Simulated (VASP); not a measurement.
# MgO (P6_3/mmc) in VASP: further runs

MgO is run at these levels: revPBE, PBE, LDA; tasks: single point, relaxation of cell and atoms.

All numbers are computed with VASP 6.6.1; they aren't measurements. Logs are shortened: lines on timing, memory, paths and dates and some standing lists are left out, and cuts for length are marked.

### 1 The cell of the first run

It takes space group P6_3/mmc (No. 194, hexagonal). The conventional cell has a = 3.521 Å, b = 3.521 Å, c = 4.237 Å, α = 90.00°, β = 90.00°, γ = 120.00°. Mg (site symmetry -6m2) has 5 O at 2.03 to 2.12 Å within 2.7 Å. Within 2.7 Å of O (site symmetry -6m2) lie 5 Mg at 2.03 to 2.12 Å.

### 2 Single point, revPBE

Contents of INCAR:

```
SYSTEM = MgO
PREC     = Accurate       ! precision mode
ENCUT    = 600            ! plane-wave cutoff, eV
EDIFF    = 1E-6           ! SCF threshold, eV
ISMEAR   = 0              ! smearing method
SIGMA    = 0.02           ! smearing width, eV
LREAL    = .FALSE.        ! projectors in reciprocal space
LASPH    = .TRUE.         ! aspherical terms in the spheres
NELM     = 120            ! most SCF steps
ALGO     = Normal         ! electronic algorithm
ISIF     = 2              ! what is computed and relaxed
LWAVE    = .FALSE.        ! write WAVECAR
LCHARG   = .FALSE.        ! write CHGCAR
GGA      = RE             ! functional
NBANDS   = 16             ! bands
GGA_COMPAT= .FALSE.
```

Contents of KPOINTS:

```
Automatic mesh
0
G
  6 6 6
  0 0 0
```

Contents of POSCAR:

```
MgO
1.0
    3.5207161421      0.0000000000      0.0000000000
   -1.7603580710      3.0490296186      0.0000000000
    0.0000000000      0.0000000000      4.2374418908
Mg O
2 2
Direct
    0.6666666667      0.3333333333      0.7500000000
    0.3333333333      0.6666666667      0.2500000000
    0.6666666667      0.3333333333      0.2500000000
    0.3333333333      0.6666666667      0.7500000000
```

Potentials or basis: VASP PAW PBE potentials, release 64 (Mg, O).

The run is started by

```console
$ cat potpaw_PBE.64/Mg/POTCAR potpaw_PBE.64/O/POTCAR > POTCAR
$ mpirun -np 1 vasp_std > vasp.out
```

OUTCAR:

```text
SYSTEM = MgO
   PREC = Accurate
   ENCUT = 600
   EDIFF = 1E-6
   ISMEAR = 0
   LREAL = .FALSE.
   LASPH = .TRUE.
   NELM = 120
   ISIF = 2
   GGA = RE

 ion  position               nearest neighbor table
   1  0.667  0.333  0.750-   4 2.03   4 2.03   4 2.03   3 2.12   3 2.12   2 2.94   2 2.94   2 2.94
                             2 2.94   2 2.94   2 2.94
   2  0.333  0.667  0.250-   3 2.03   3 2.03   3 2.03   4 2.12   4 2.12   1 2.94   1 2.94   1 2.94
                             1 2.94   1 2.94   1 2.94
   3  0.667  0.333  0.250-   2 2.03   2 2.03   2 2.03   1 2.12   1 2.12
   4  0.333  0.667  0.750-   1 2.03   1 2.03   1 2.03   2 2.12   2 2.12

  LATTYP: Found a hexagonal cell.
 ALAT       =     3.5207161421
 C/A-ratio  =     1.2035738525

  Lattice vectors:

 A1 = (   3.5207161421,   0.0000000000,   0.0000000000)
 A2 = (  -1.7603580710,   3.0490296186,   0.0000000000)
 A3 = (   0.0000000000,   0.0000000000,   4.2374418908)

Analysis of symmetry for initial positions (statically):
=====================================================================
 Subroutine PRICEL returns:
 Original cell was already a primitive cell.

 Routine SETGRP: Setting up the symmetry group for a
 hexagonal supercell.

 Subroutine GETGRP returns: Found 24 space group operations
 (whereof 12 operations were pure point group operations)
 out of a pool of 24 trial point group operations.

The static configuration has the point symmetry D_3d.
 The point group associated with its full space group is D_6h.

Analysis of symmetry for dynamics (positions and initial velocities):
=====================================================================
 Subroutine PRICEL returns:
 Original cell was already a primitive cell.

 Routine SETGRP: Setting up the symmetry group for a
 hexagonal supercell.

 Subroutine GETGRP returns: Found 24 space group operations
 (whereof 12 operations were pure point group operations)
 out of a pool of 24 trial point group operations.

The dynamic configuration has the point symmetry D_3d.
 The point group associated with its full space group is D_6h.

 Subroutine INISYM returns: Found 24 space group operations
 (whereof 12 operations are pure point group operations),
 and found     1 'primitive' translations

----------------------------------------------------------------------------------------

                                     Primitive cell

  volume of cell :      45.4880

  direct lattice vectors                    reciprocal lattice vectors
     3.520716142  0.000000000  0.000000000     0.284033123  0.163986600  0.000000000
    -1.760358071  3.049029619  0.000000000     0.000000000  0.327973200  0.000000000
     0.000000000  0.000000000  4.237441891     0.000000000  0.000000000  0.235991437

  length of vectors
     3.520716142  3.520716142  4.237441891     0.327973200  0.327973200  0.235991437

  position of ions in fractional coordinates (direct lattice)
     0.666666667  0.333333333  0.750000000
     0.333333333  0.666666667  0.250000000
     0.666666667  0.333333333  0.250000000
     0.333333333  0.666666667  0.750000000

  ion indices of the primitive-cell ions
   primitive index   ion index
                 1           1
                 2           2
                 3           3
                 4           4

----------------------------------------------------------------------------------------

 KPOINTS: Automatic mesh

Automatic generation of k-mesh.
 Grid dimensions read from file:
 generate k-points for:    6    6    6

 Generating k-lattice:

  Cartesian coordinates                     Fractional coordinates (reciprocal lattice)
     0.047338854  0.027331100  0.000000000     0.166666667  0.000000000  0.000000000
     0.000000000  0.054662200  0.000000000     0.000000000  0.166666667  0.000000000
     0.000000000  0.000000000  0.039331906     0.000000000  0.000000000  0.166666667

  Length of vectors
     0.054662200  0.054662200  0.039331906

  Shift w.r.t. Gamma in fractional coordinates (k-lattice)
     0.000000000  0.000000000  0.000000000

 Subroutine IBZKPT returns following result:
 ===========================================

 Found     28 irreducible k-points:

 Following reciprocal coordinates:
            Coordinates               Weight
  0.000000  0.000000  0.000000      1.000000
  0.166667  0.000000  0.000000      6.000000
  0.333333  0.000000  0.000000      6.000000
  0.500000  0.000000  0.000000      3.000000
  0.166667  0.166667  0.000000      6.000000
  0.333333  0.166667  0.000000     12.000000
[... 16 lines left out ...]
  0.166667  0.000000  0.500000      6.000000
  0.333333  0.000000  0.500000      6.000000
 [... further k-points ...]
   k-points           NKPTS =     28   k-points in BZ     NKDIM =     28   number of bands    NBANDS=     16
   number of dos      NEDOS =    301   number of ions     NIONS =      4
   total plane-waves  NPLWV =  28224
   dimension x,y,z NGX =    28 NGY =   28 NGZ =   36
   dimension x,y,z NGXF=    56 NGYF=   56 NGZF=   72
   ions per type =               2   2
   NGX,Y,Z   is equivalent  to a cutoff of  13.22, 13.22, 14.12 a.u.
   NGXF,Y,Z  is equivalent  to a cutoff of  26.44, 26.44, 28.25 a.u.
 SYSTEM =  MgO
   PREC   = accura    normal or accurate (medium, high low for compatibility)
   ISTART =      0    job   : 0-new  1-cont  2-samecut
   ICHARG =      2    charge: 1-file 2-atom 10-const
   ISPIN  =      1    spin polarized calculation?
   LNONCOLLINEAR =      F non collinear calculations
   LSORBIT =      F    spin-orbit coupling
   LASPH  =      T    aspherical Exc in radial PAW
   ENCUT  =  600.0 eV  44.10 Ry    6.64 a.u.   7.03  7.03  8.46*2*pi/ulx,y,z
   NELM   =    120;   NELMIN=  2; NELMDL= -5     # of ELM steps
   EDIFF  = 0.1E-05   stopping-criterion for ELM
   LREAL  =      F    real-space projection
   EDIFFG = 0.1E-04   stopping-criterion for IOM
   NSW    =      0    number of steps for IOM
   IBRION =     -1    ionic relax: 0-MD 1-quasi-New 2-CG
   NFREE  =      0    steps in history (QN), initial steepest desc. (CG)
   ISIF   =      2    stress and relaxation
   ISYM   =      2    0-nonsym 1-usesym 2-fastsym
   POTIM  = 0.5000    time-step for ionic-motion
   TEBEG  =    0.0;   TEEND  =   0.0 temperature during run
   PSTRESS=    0.0 pullay stress
   NELECT =      16.0000    total number of electrons
   NUPDOWN=      -1.0000    fix difference up-down
   EMIN   =  10.00;   EMAX   =-10.00  energy-range for DOS
   EFERMI =   0.00;   METHOD = LEGACY
   ISMEAR =     0;   SIGMA  =   0.02  broadening in eV -4-tet -1-fermi 0-gaus
   EFERMI_NEDOS =   21; number of points for ismear=-14 and -15
   IALGO  =     38    algorithm
   IMIX   =      4    mixing-type and parameters
     AMIX     =   0.40;   BMIX     =  1.00
     AMIX_MAG =   1.60;   BMIX_MAG =  1.00
  volume/ion in A,a.u.               =      11.37        76.74
  Fermi-wavevector in a.u.,A,eV,Ry     =   1.155623  2.183810 18.170085  1.335464
  Thomas-Fermi vector in A             =   2.292250
   LORBIT       =      0    0 simple, 1 ext, 2 COOP (PROOUT), +10 PAW based schemes
   GGA     = RE    functional components
   LHFCALC =     F    Hartree Fock is set to
   AEXX    =    0.0000 exact exchange contribution
   IVDW    =     0    specifies the selected vdW correction
   LEPSILON=     F    determine dielectric tensor
   LRPA    =     F    only Hartree local field effects (RPA)
 non-spin polarized calculation
 Gauss-broadening in eV      SIGMA  =   0.02
  energy-cutoff  :      600.00
  volume of cell :       45.49
 maximum number of plane-waves:      1533
   NGX = 15   NGY = 15   NGZ = 17

 number of electron      15.9999999 magnetization

 Free energy of the ion-electron system (eV)
  ---------------------------------------------------
  ext. energy  EPLUGINS =         0.00000000
  ---------------------------------------------------
  free energy    TOTEN  =       -22.56473574 eV

  energy without entropy =      -22.56473574  energy(sigma->0) =      -22.56473574

 E-fermi :   2.0904     XC(G=0):  -9.7268

 val. band max:        1.9275295351   @ k =   0.0000   0.0000   0.0000
 cond. band min:       5.2964970328   @ k =   0.0000   0.0000   0.0000
 fundamental gap:      3.3689674977
 Fermi energy:         2.0903670265

 k-point     1 :       0.0000    0.0000    0.0000
  band No.  band energies     occupation
      1     -14.9292      2.00000
      2     -13.6400      2.00000
      3      -1.5891      2.00000
      4       0.2591      2.00000
      5       0.2591      2.00000
      6       1.1547      2.00000
[... 8 lines left out ...]
     15      17.3899      0.00000
     16      17.4609      0.00000

 k-point     2 :       0.1667    0.0000    0.0000
  band No.  band energies     occupation
      1     -14.8057      2.00000
      2     -13.6632      2.00000
      3      -1.3811      2.00000
      4      -0.1675      2.00000
      5       0.0751      2.00000
      6       0.6359      2.00000
[... 8 lines left out ...]
     15      16.4144      0.00000
     16      16.6250      0.00000

 k-point     3 :       0.3333    0.0000    0.0000
  band No.  band energies     occupation
      1     -14.5060      2.00000
      2     -13.7586      2.00000
      3      -1.0862      2.00000
      4      -0.8287      2.00000
      5      -0.2074      2.00000
      6       0.1701      2.00000
[... 8 lines left out ...]
     15      15.9107      0.00000
     16      16.3686      0.00000

 k-point     4 :       0.5000    0.0000    0.0000
  band No.  band energies     occupation
      1     -14.2850      2.00000
      2     -13.8753      2.00000
      3      -1.4972      2.00000
      4      -0.3545      2.00000
      5      -0.3258      2.00000
      6       0.0149      2.00000
[... 8 lines left out ...]
     15      16.4346      0.00000
     16      16.4418      0.00000
[... 324 lines left out ...]
 k-point    22 :       0.0000    0.0000    0.5000
  band No.  band energies     occupation
      1     -14.2875      2.00000
      2     -14.2875      2.00000
      3      -0.4186      2.00000
      4      -0.4186      2.00000
      5       0.6902      2.00000
      6       0.6902      2.00000
[... 8 lines left out ...]
     15      17.4844      0.00000
     16      17.4844      0.00000

 k-point    23 :       0.1667    0.0000    0.5000
  band No.  band energies     occupation
      1     -14.2240      2.00000
      2     -14.2240      2.00000
      3      -0.8804      2.00000
      4      -0.8804      2.00000
      5       0.6267      2.00000
      6       0.6267      2.00000
[... 8 lines left out ...]
     15      17.2212      0.00000
     16      17.2212      0.00000

 k-point    24 :       0.3333    0.0000    0.5000
  band No.  band energies     occupation
      1     -14.0935      2.00000
      2     -14.0935      2.00000
      3      -1.5321      2.00000
      4      -1.5321      2.00000
      5       0.5047      2.00000
      6       0.5047      2.00000
[... 8 lines left out ...]
     15      16.5684      0.00000
     16      16.5684      0.00000

 [... further k-points ...]

------------------------ aborting loop because EDIFF is reached ----------------------------------------

  FORCE on cell =-STRESS in cart. coord.  units (eV):
  Direction    XX          YY          ZZ          XY          YZ          ZX
  --------------------------------------------------------------------------------------
  -------------------------------------------------------------------------------------
  Total        0.5919759      0.5919759      0.6548515      0.0000000     -0.0000000      0.0000000
  in kB       20.8505811     20.8505811     23.0651863      0.0000000     -0.0000000      0.0000000
  external PRESSURE =      21.5887828 kB  Pullay stress =       0.0000000 kB

 VOLUME and BASIS-vectors are now :
 -----------------------------------------------------------------------------
  energy-cutoff  :      600.00
  volume of cell :       45.49
      direct lattice vectors                 reciprocal lattice vectors
     3.520716142  0.000000000  0.000000000     0.284033123  0.163986600  0.000000000
    -1.760358071  3.049029619  0.000000000     0.000000000  0.327973200  0.000000000
     0.000000000  0.000000000  4.237441891     0.000000000  0.000000000  0.235991437

 POSITION                                       TOTAL-FORCE (eV/Angst)
 -----------------------------------------------------------------------------------
      1.76036      1.01634      3.17808         0.000000     -0.000000     -0.000000
     -0.00000      2.03269      1.05936        -0.000000      0.000000      0.000000
      1.76036      1.01634      1.05936         0.000000     -0.000000     -0.000000
     -0.00000      2.03269      3.17808        -0.000000      0.000000      0.000000
 -----------------------------------------------------------------------------------
    total drift:                               -0.000000      0.000000     -0.000000

  FREE ENERGIE OF THE ION-ELECTRON SYSTEM (eV)
  ---------------------------------------------------
  free  energy   TOTEN  =       -22.5647357426 eV

  energy  without entropy=      -22.5647357426  energy(sigma->0) =      -22.56473574
```

It took 28 s on 1 thread of Intel Xeon Platinum 8259CL at 2.50GHz (Skylake/Cascade Lake), shared host; peak memory 0.18 GiB.

What came out:

* Free energy: -22.5647 eV
* Pressure: 2.2 GPa
* Band gap on the k mesh: 3.37 eV

Caveat: the PAW data sets were made with another functional, which shifts forces and pressure a little.

[end of part 1 of 2]
